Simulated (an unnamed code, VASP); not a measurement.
MgO: VASP beside the unnamed code

```xyz
2
Lattice="0.0000 2.1022 2.1022 2.1022 0.0000 2.1022 2.1022 2.1022 0.0000" Properties=species:S:1:pos:R:3 pbc="T T T"
Mg    0.0000    0.0000    0.0000
O     2.1022    2.1022    2.1022
```

Alike in both runs: task single point; functional PBE0; k mesh 8 × 8 × 8; no spin polarisation.

|  | VASP | unnamed code |
| --- | --- | --- |
| version | VASP 6.6.1 | unnamed code |
| potentials or method | VASP PAW PBE potentials, release 64 (Mg, O) | plane waves, PAW |
| plane-wave cutoff (eV) | 520 | 420 |
| occupations | gaussian, width 0.01 eV | fixed |
| valence electrons in the cell | 8 | 16 |

VASP gave:

| Item | Value |
| --- | --- |
| gap on the k mesh at the Fermi level (eV) | 7.24 |
| pressure (GPa) | -0.6 |

**Question.** Estimate the unnamed code's values.

**Answer.** gap on the k mesh at the Fermi level (eV): 7.28; pressure (GPa): -0.3.

VASP's potentials hold 8 valence electrons a cell and the unnamed code's 16, so a difference there can come from the potentials and not from the codes. The unnamed code's warnings: stress exchange threshold loose, stress scf threshold loose.

Time and hardware:

|  | VASP | unnamed code |
| --- | --- | --- |
| wall time | not given | 36 s |
| run on | 1 core | 2 threads |
| processor | virtual AMD Turin | Arm Neoverse N1 |
| launch command | `mpirun -np 1 vasp_std > vasp.out` | `dft run input.yaml --threads 2 --pin off --max-ram 2211MiB --backend cpu --events-out ev --progress --plain --runs-dir out` |

Each time is that of a single run on a shared host, so it is rough. A time includes anything else that the run computed. The unnamed code was a development build. These times show the scale of the cost.
